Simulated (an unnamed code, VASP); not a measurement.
# One calculation of CaSe, two programs

```
Ca Se
1.0
     2.96380    2.96380    0.00000
    -2.96380    2.96380    0.00000
     0.00000    2.96380    2.92527
Ca Se
1 1
Direct
  0.00000 0.00000 0.00000
  0.50000 0.50000 0.00000
```

Change from the starting cell: film at in-plane strain +0.01.

Alike in both runs: task single point; functional PBEsol; k mesh 8 × 8 × 8; non-collinear spin, spin-orbit coupling.

|  | VASP | unnamed code |
| --- | --- | --- |
| version | VASP 6.6.1 | unnamed code |
| potentials or method | VASP PAW PBE potentials, release 64 (Ca_sv, Se), cutoff 520 eV | all-electron LAPW |
| occupations | gaussian, width 0.01 eV | fixed |

The unnamed code gave:

| Item | Value |
| --- | --- |
| pressure (GPa) | -0.8 |
| traceless stress, the component that is largest in VASP (GPa) | 0.82 |

Task: Which values does VASP return?

Result: Pressure (GPa): -0.6; traceless stress, the component that is largest in VASP (GPa): 0.83.

VASP's potentials were made for PBE, not for PBEsol. The unnamed code ran all-electron here, and VASP with PAW potentials.

Time and hardware:

- unnamed code: 67 s of wall time on 1 thread of an Intel Xeon Platinum 8488C (Sapphire Rapids), started by `dft run input.yaml --threads 1 --pin off --max-ram 3072MiB --backend cpu --events-out ev --progress --plain --runs-dir out`.

Each time is that of a single run on a host shared with other jobs, which can slow it. A time includes anything else that the run computed. The unnamed code was a development build.
